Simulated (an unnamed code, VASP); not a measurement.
**Rb: VASP beside the unnamed code**

File INCAR:

```
SYSTEM = Rb
  PREC = Accurate
  ENCUT = 500
  EDIFF = 1E-7
  ISMEAR = -1
  SIGMA = 0.1
  LREAL = .FALSE.
  LASPH = .TRUE.
  NELM = 120
  ALGO = Normal
  ISIF = 3
  LWAVE = .FALSE.
  LCHARG = .FALSE.
  GGA = PE
  IBRION = 2
  NSW = 80
  EDIFFG = -0.01
  GGA_COMPAT = .FALSE.
  NELMIN = 4
```

KPOINTS

```
regular mesh
0
G
  8 8 8
  0 0 0
```

Contents of POSCAR:

```
Rb
1.0
   -2.7925000000      2.7925000000      2.7925000000
    2.7925000000     -2.7925000000      2.7925000000
    2.7925000000      2.7925000000     -2.7925000000
Rb
1
Direct
    0.0000000000      0.0000000000      0.0000000000
```

Input for the unnamed code:

```yaml
crystal:
  lattice:
    - [-2.7925, 2.7925, 2.7925]
    - [2.7925, -2.7925, 2.7925]
    - [2.7925, 2.7925, -2.7925]
  atoms:
    - { symbol: Rb, position: [0.0, 0.0, 0.0] }
hamiltonian:
  xc: pbe
  pseudopotentials:
    kind: paw
    paw:
      Rb: "pseudopotentials/Rb.paw"
basis:
  ecutwfc: 420
  fft_grid_basis: typed
kpoints:
  mp_grid: { grid: [8, 8, 8], shift: [0, 0, 0] }
magnetization:
  spin_polarized: false
scf:
  occupations: { method: fermi_dirac, width: 0.1 }
relax:
  max_steps: 60
  f_tol: 0.01
  cell: {}
```

Alike in both runs: task relaxation of cell and atoms; functional PBE; k mesh 8 × 8 × 8; occupations fermi-dirac, width 0.1 eV; no spin polarisation.

```csv
,VASP,unnamed code
version,VASP 6.6.1,unnamed code
potentials or method,"VASP PAW PBE potentials, release 64 (Rb_sv)","plane waves (420 eV) with PAW, scalar-relativistic"
plane-wave cutoff (eV),500,420
valence electrons in the cell,9,9
```

VASP gave:

| Item | Value |
| --- | --- |
| relaxed volume (Å³/atom) | 91.11 |
| relaxed length of the cell vector where the two differ most in proportion (Å) | 4.910 |

Problem. What did the unnamed code give for the same quantities?

Solution. Relaxed volume (Å³/atom): 91.23; relaxed length of the cell vector where the two differ most in proportion (Å): 4.912.
